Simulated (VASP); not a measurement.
# TaBiO (P3m1) in VASP: notebook

Runs on TaBiO. Level: PBE. Tasks: single point, relaxation of cell and atoms.

Everything below comes from runs of VASP 6.6.1. Logs are shortened: lines on timing, memory, paths and dates and some standing lists are left out, and cuts for length are marked.

**1. The cell of the first run**

The structure is trigonal, space group P3m1 (No. 156). The conventional cell has a = 3.201 Å, b = 3.201 Å, c = 6.773 Å, α = 90.00°, β = 90.00°, γ = 120.00°. Ta (site symmetry 3m) has 3 O at 2.12 Å within 2.8 Å. Within 4.0 Å of Bi (site symmetry 3m) lie 3 Ta at 3.06 Å and 6 Bi at 3.20 Å and 6 O at 3.78 to 3.93 Å. Within 2.8 Å of O (site symmetry 3m) lie 3 Ta at 2.12 Å.

The cell was generated, and may not be a known phase.

**2. Single point, PBE**

File INCAR:

```
ALGO     = Normal         # electronic algorithm
EDIFF    = 1E-6           # SCF threshold, eV
ENCUT    = 600            # plane-wave cutoff, eV
GGA      = PE             # functional
GGA_COMPAT= F            
ISIF     = 2              # what is computed and relaxed
ISMEAR   = 0              # smearing method
LASPH    = T              # aspherical terms in the spheres
LCHARG   = F              # write CHGCAR
LREAL    = F              # projectors in reciprocal space
LWAVE    = F              # write WAVECAR
NBANDS   = 23             # bands
NELM     = 120            # most SCF steps
PREC     = Accurate       # precision mode
SIGMA    = 0.1            # smearing width, eV
```

File KPOINTS:

```
k-points
0
Gamma
  6 6 4
```

File POSCAR:

```
TaBiO
1.0
    3.2011136211      0.0000000000      0.0000000000
   -1.6005568105      2.7722457162      0.0000000000
    0.0000000000      0.0000000000      6.7727018095
Ta Bi O
1 1 1
Direct
    0.3333333333      0.6666666667      0.0691944423
    0.0000000000      0.0000000000      0.7091796050
    0.6666666667      0.3333333333      0.2216269627
```

Potentials or basis: VASP PAW PBE potentials, release 64 (Ta_pv, Bi_d, O).

Started as:

```
> cat potpaw_PBE.64/Ta_pv/POTCAR potpaw_PBE.64/Bi_d/POTCAR potpaw_PBE.64/O/POTCAR > POTCAR
> mpirun -np 1 vasp_std > vasp.out
```

OUTCAR:

```text
EDIFF = 1E-6
   ENCUT = 600
   GGA = PE
   ISIF = 2
   ISMEAR = 0
   LASPH = T
   LREAL = F
   NELM = 120
   PREC = Accurate

 ion  position               nearest neighbor table
   1  0.333  0.667  0.069-   3 2.12   3 2.12   3 2.12   2 3.06   2 3.06   2 3.06
   2  0.000  0.000  0.709-   1 3.06   1 3.06   1 3.06
   3  0.667  0.333  0.222-   1 2.12   1 2.12   1 2.12

  LATTYP: Found a hexagonal cell.
 ALAT       =     3.2011136211
 C/A-ratio  =     2.1157330264

  Lattice vectors:

 A1 = (   3.2011136211,   0.0000000000,   0.0000000000)
 A2 = (  -1.6005568105,   2.7722457162,   0.0000000000)
 A3 = (   0.0000000000,   0.0000000000,   6.7727018095)

Analysis of symmetry for initial positions (statically):
=====================================================================
 Subroutine PRICEL returns:
 Original cell was already a primitive cell.

 Routine SETGRP: Setting up the symmetry group for a
 hexagonal supercell.

 Subroutine GETGRP returns: Found  6 space group operations
 (whereof  6 operations were pure point group operations)
 out of a pool of 24 trial point group operations.

The static configuration has the point symmetry C_3v.

Analysis of symmetry for dynamics (positions and initial velocities):
=====================================================================
 Subroutine PRICEL returns:
 Original cell was already a primitive cell.

 Routine SETGRP: Setting up the symmetry group for a
 hexagonal supercell.

 Subroutine GETGRP returns: Found  6 space group operations
 (whereof  6 operations were pure point group operations)
 out of a pool of 24 trial point group operations.

The dynamic configuration has the point symmetry C_3v.

 Subroutine INISYM returns: Found  6 space group operations
 (whereof  6 operations are pure point group operations),
 and found     1 'primitive' translations

----------------------------------------------------------------------------------------

                                     Primitive cell

  volume of cell :      60.1028

  direct lattice vectors                    reciprocal lattice vectors
     3.201113621  0.000000000  0.000000000     0.312391286  0.180359193  0.000000000
    -1.600556811  2.772245716  0.000000000     0.000000000  0.360718386  0.000000000
     0.000000000  0.000000000  6.772701810     0.000000000  0.000000000  0.147651562

  length of vectors
[... 81 lines left out ...]
   ENCUT  =  600.0 eV  44.10 Ry    6.64 a.u.   6.39  6.39 13.53*2*pi/ulx,y,z
   NELM   =    120;   NELMIN=  2; NELMDL= -5     # of ELM steps
   EDIFF  = 0.1E-05   stopping-criterion for ELM
   LREAL  =      F    real-space projection
   EDIFFG = 0.1E-04   stopping-criterion for IOM
   NSW    =      0    number of steps for IOM
   IBRION =     -1    ionic relax: 0-MD 1-quasi-New 2-CG
   NFREE  =      0    steps in history (QN), initial steepest desc. (CG)
   ISIF   =      2    stress and relaxation
   ISYM   =      2    0-nonsym 1-usesym 2-fastsym
   POTIM  = 0.5000    time-step for ionic-motion
   TEBEG  =    0.0;   TEEND  =   0.0 temperature during run
   PSTRESS=    0.0 pullay stress
   NELECT =      32.0000    total number of electrons
   NUPDOWN=      -1.0000    fix difference up-down
   EMIN   =  10.00;   EMAX   =-10.00  energy-range for DOS
   EFERMI =   0.00;   METHOD = LEGACY
   ISMEAR =     0;   SIGMA  =   0.10  broadening in eV -4-tet -1-fermi 0-gaus
   EFERMI_NEDOS =   21; number of points for ismear=-14 and -15
   IALGO  =     38    algorithm
   IMIX   =      4    mixing-type and parameters
     AMIX     =   0.40;   BMIX     =  1.00
     AMIX_MAG =   1.60;   BMIX_MAG =  1.00
  volume/ion in A,a.u.               =      20.03       135.20
  Fermi-wavevector in a.u.,A,eV,Ry     =   1.326864  2.507410 23.954000  1.760569
  Thomas-Fermi vector in A             =   2.456220
   LORBIT       =      0    0 simple, 1 ext, 2 COOP (PROOUT), +10 PAW based schemes
   GGA     = PE    functional components
   LHFCALC =     F    Hartree Fock is set to
   AEXX    =    0.0000 exact exchange contribution
   IVDW    =     0    specifies the selected vdW correction
   LEPSILON=     F    determine dielectric tensor
   LRPA    =     F    only Hartree local field effects (RPA)
 non-spin polarized calculation
 Gauss-broadening in eV      SIGMA  =   0.10
  energy-cutoff  :      600.00
  volume of cell :       60.10
 maximum number of plane-waves:      2028
 NGX is ok and might be reduce to    28
   NGX = 13   NGY = 13   NGZ = 27

 number of electron      32.0000000 magnetization

 Free energy of the ion-electron system (eV)
  ---------------------------------------------------
  ext. energy  EPLUGINS =         0.00000000
  ---------------------------------------------------
  free energy    TOTEN  =       -23.34335234 eV

  energy without entropy =      -23.33119375  energy(sigma->0) =      -23.33727304

 E-fermi :   6.7173     XC(G=0): -10.6414

 val. band max:        6.6954130914   @ k =   0.3333   0.1667   0.2500
 cond. band min:       6.7729268263   @ k =   0.3333   0.3333   0.5000
 fundamental gap:      0.0775137349
 Fermi energy:         6.7172915620

 k-point     1 :       0.0000    0.0000    0.0000
  band No.  band energies     occupation
      1     -29.0433      2.00000
      2     -28.7294      2.00000
      3     -28.7294      2.00000
      4     -16.5345      2.00000
      5     -16.5345      2.00000
      6     -16.4548      2.00000
[... 613 lines left out ...]
     22      11.9935      0.00000
     23      13.6963      0.00000

------------------------ aborting loop because EDIFF is reached ----------------------------------------

  FORCE on cell =-STRESS in cart. coord.  units (eV):
  Direction    XX          YY          ZZ          XY          YZ          ZX
  --------------------------------------------------------------------------------------
  -------------------------------------------------------------------------------------
  Total        0.5371156      0.5371156     -0.4532061      0.0000000     -0.0000000     -0.0000000
  in kB       14.3180416     14.3180416    -12.0812425      0.0000000     -0.0000000     -0.0000000
  external PRESSURE =       5.5182802 kB  Pullay stress =       0.0000000 kB

 VOLUME and BASIS-vectors are now :
 -----------------------------------------------------------------------------
  energy-cutoff  :      600.00
  volume of cell :       60.10
      direct lattice vectors                 reciprocal lattice vectors
     3.201113621  0.000000000  0.000000000     0.312391286  0.180359193  0.000000000
    -1.600556811  2.772245716  0.000000000     0.000000000  0.360718386  0.000000000
     0.000000000  0.000000000  6.772701810     0.000000000  0.000000000  0.147651562

 POSITION                                       TOTAL-FORCE (eV/Angst)
 -----------------------------------------------------------------------------------
     -0.00000      1.84816      0.46863         0.000000      0.000000      0.092077
      0.00000      0.00000      4.80306         0.000000     -0.000000      0.137584
      1.60056      0.92408      1.50101        -0.000000     -0.000000     -0.229661
 -----------------------------------------------------------------------------------
    total drift:                               -0.000000      0.000000      0.000059

  FREE ENERGIE OF THE ION-ELECTRON SYSTEM (eV)
  ---------------------------------------------------
  free  energy   TOTEN  =       -23.3433523374 eV

  energy  without entropy=      -23.3311937497  energy(sigma->0) =      -23.33727304
```

stdout:

```text
POSCAR found type information on POSCAR TaBiO
 POSCAR found :  3 types and       3 ions
 scaLAPACK will be used
 LDA part: xc-table for (Slater+PW92), standard interpolation
 POSCAR, INCAR and KPOINTS ok, starting setup
 FFT: planning ... GRIDC
 FFT: planning ... GRID_SOFT
 FFT: planning ... GRID
 WAVECAR not read
 entering main loop
```

It took 36 s on 1 thread of Intel Xeon 8481C, shared host; peak memory 0.22 GiB.

Results:

```yaml
Free_energy: -23.3434 eV
Pressure: 0.6 GPa
Largest_force: 0.230 eV/Å
Band_gap_on_the_k_mesh: zero (bands 16 and 17 overlap by 0.82 eV)
```

Forces on the atoms (eV/Å):
```
Ta   0.000  0.000  0.092
Bi   0.000  0.000  0.138
O    0.000  0.000 -0.230
```

Levels at points of the mesh, in eV from the Fermi level:
```csv
k point,band 12,band 13,band 14,band 15,band 16,band 17,band 18,band 19,band 20,band 21
"(0.00, 0.00, 0.00)",-5.89,-5.89,-3.81,-0.31,0.66,0.66,2.14,2.97,2.97,7.02
"(0.50, 0.00, 0.00)",-5.70,-5.55,-5.21,-2.49,-0.56,1.08,1.28,3.24,3.34,4.66
"(0.00, 0.00, 0.50)",-5.89,-5.89,-4.90,0.52,0.67,0.67,2.93,2.93,3.50,4.99
"(0.50, 0.00, 0.50)",-5.77,-5.55,-5.13,-2.37,-0.65,0.96,1.11,3.30,3.77,4.46
```

Caveat: the k points lie up to 0.38 Å⁻¹ apart, too coarse for converged energies and pressures of a metal; spin-orbit coupling is left out, which moves the levels of the heavy elements.

**3. Relaxation of cell and atoms, PBE**

This run uses another cell than the first one, of 19.69 Å³/atom.

File INCAR:

```
SYSTEM = TaBiO
PREC     = Accurate       ! precision mode
ENCUT    = 600            ! plane-wave cutoff, eV
EDIFF    = 1E-7           ! SCF threshold, eV
ISMEAR   = 0              ! smearing method
SIGMA    = 0.15           ! smearing width, eV
LREAL    = .False.        ! projectors in reciprocal space
LASPH    = .True.         ! aspherical terms in the spheres
NELM     = 120            ! most SCF steps
ALGO     = Normal         ! electronic algorithm
ISIF     = 3              ! what is computed and relaxed
LWAVE    = .False.        ! write WAVECAR
LCHARG   = .False.        ! write CHGCAR
GGA      = PE             ! functional
IBRION   = 2              ! ionic algorithm
NSW      = 36             ! ionic steps
EDIFFG   = -0.08          ! ionic threshold
GGA_COMPAT= .False.      
NELMIN   = 4
```

File KPOINTS:

```
Automatic mesh
0
Gamma
  5 5 3
  0 0 0
```

File POSCAR:

```
TaBiO
1.0
    3.4000000000      0.0000000000      0.0000000000
   -1.7000000000      2.9444863700      0.0000000000
    0.0000000000      0.0000000000      5.9000000000
Ta Bi O
1 1 1
Direct
    0.0000000000      0.0000000000      0.0000000000
    0.3333333300      0.6666666700      0.3300000000
    0.6666666700      0.3333333300      0.8400000000
```

Potentials or basis: VASP PAW PBE potentials, release 64 (Ta_pv, Bi_d, O).

Started as:

```
> cat potpaw_PBE.64/Ta_pv/POTCAR potpaw_PBE.64/Bi_d/POTCAR potpaw_PBE.64/O/POTCAR > POTCAR
> mpirun -np 1 vasp_std > vasp.out
```

Wall time 3 min (1 thread of Intel Xeon 8481C, shared host); peak memory 0.21 GiB.

It converged, with:

```
Free energy                           : -23.4064 eV
Relaxed volume                        : 19.90 Å³/atom
Relaxed cell                          : a = 3.198 Å, b = 3.198 Å, c = 6.739 Å, α = 90.00°, β = 90.00°, γ = 120.00°
Space group after relaxing (to 0.1 Å) : P3m1 (No. 156)
Energy gained by relaxing             : 279.8 meV/atom
Ionic steps                           : 12
Pressure after relaxing               : 0.1 GPa
Largest force after relaxing          : 0.071 eV/Å
Band gap on the k mesh                : zero (bands 16 and 17 overlap by 0.95 eV)
```

Forces on the atoms (eV/Å):
```
Ta   0.000  0.000 -0.019
Bi   0.000  0.000 -0.052
O    0.000  0.000  0.071
```

The path:
| step | energy change (eV) | largest force (eV/Å) | pressure (GPa) | volume (Å³) |
| --- | --- | --- | --- | --- |
| 1 | 0.0000 | 4.0057 | 6.78 | 59.07 |
| 2 | -0.3693 | 0.8166 | -9.34 | 66.32 |
| 3 | -0.4903 | 0.0749 | -5.50 | 63.33 |
| 4 | -0.6185 | 1.7703 | 5.44 | 58.74 |
| 5 | -0.6459 | 1.2508 | 1.84 | 59.93 |
| 6 | -0.7770 | 1.3237 | 2.01 | 59.54 |
| 7 | -0.7934 | 1.2688 | 2.21 | 59.32 |
| 8 | -0.7869 | 1.0147 | -4.69 | 61.47 |
| 9 | -0.8313 | 0.3504 | -1.38 | 60.33 |
| 10 | -0.8376 | 0.1283 | 0.80 | 59.28 |
| 11 | -0.8387 | 0.0870 | 0.17 | 59.57 |
| 12 | -0.8393 | 0.0712 | 0.06 | 59.69 |

Final structure:
```
Ta Bi O
1.0
     3.19806    0.00000    0.00000
    -1.59903    2.76960    0.00000
     0.00000    0.00000    6.73917
Ta Bi O
1 1 1
Cartesian
  0.0000 0.0000 6.6533
  0.0000 1.8464 2.3618
  1.5990 0.9232 5.6089
```

Levels at points of the mesh, in eV from the Fermi level:
| k point | band 12 | band 13 | band 14 | band 15 | band 16 | band 17 | band 18 | band 19 | band 20 |
| --- | --- | --- | --- | --- | --- | --- | --- | --- | --- |
| (0.00, 0.00, 0.00) | -5.86 | -5.86 | -3.79 | -0.38 | 0.63 | 0.63 | 2.13 | 2.92 | 2.92 |

Caveat: the k points lie up to 0.45 Å⁻¹ apart in the final cell, too coarse for converged energies and pressures of a metal; spin-orbit coupling is left out, which moves the levels of the heavy elements; the relaxation stopped at a loose force limit of 0.08 eV/Å, so its end isn't a converged minimum.

The gap in the log of VASP goes by the Fermi energy; the results here count the filled bands.